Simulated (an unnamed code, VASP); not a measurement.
**PtF2 in VASP and in the unnamed code**

```
CELL_PARAMETERS angstrom
4.86924 0.00000 0.00000
0.00000 4.86924 0.00000
0.00000 0.00000 4.86924
ATOMIC_POSITIONS crystal
Pt 0.00000 0.00000 0.00000
Pt 0.50000 0.50000 0.50000
F 0.25000 0.25000 0.25000
F 0.75000 0.75000 0.25000
F 0.75000 0.25000 0.75000
F 0.25000 0.75000 0.75000
```

Alike in both runs: functional PBE; k mesh 3 × 3 × 3; occupations gaussian, width 0.15 eV; no spin polarisation.

The unnamed code relaxed the structure, and its values are those at the end. VASP's run is a single point on that final structure, the one shown.

|  | VASP | unnamed code |
| --- | --- | --- |
| version | VASP 6.6.1 | unnamed code |
| potentials or method | VASP PAW PBE potentials, release 64 (Pt, F) | scalar-relativistic, plane waves, PAW |
| plane-wave cutoff (eV) | 600 | 420 |
| valence electrons in the cell | 48 | 64 |

VASP gave:

| Quantity | Value |
| --- | --- |
| gap on the k mesh at the Fermi level (eV) | none |
| pressure (GPa) | -0.1 |

Estimate the unnamed code's values.

gap on the k mesh at the Fermi level (eV): none; pressure (GPa): 0.0.

A gap of «none» marks a metal or a gap that the smearing closes. The functional is the same, so the differences come from potentials, cutoffs and numerics. VASP's potentials hold 48 valence electrons a cell and the unnamed code's 64, so a difference there can come from the potentials and not from the codes.

The k mesh is coarse, so the values compare programs but aren't converged. Neither program's run includes spin-orbit coupling.

Cost of the runs:

|  | VASP | unnamed code |
| --- | --- | --- |
| wall time | not given | 10 s |
| run on | 1 core | 1 thread |
| processor | Intel Xeon Platinum 8375C (Ice Lake) | Intel Xeon Platinum 8259CL (Skylake/Cascade Lake) |
| launch command | `mpirun -np 1 vasp_std > vasp.out` | `dft run input.yaml --threads 1 --pin off --max-ram 2560MiB --backend cpu --events-out ev --progress --plain --runs-dir out` |

Each time is that of a single run on a shared host, so it is rough. The unnamed code's time covers its whole relaxation, of 8 steps. The unnamed code was a development build.
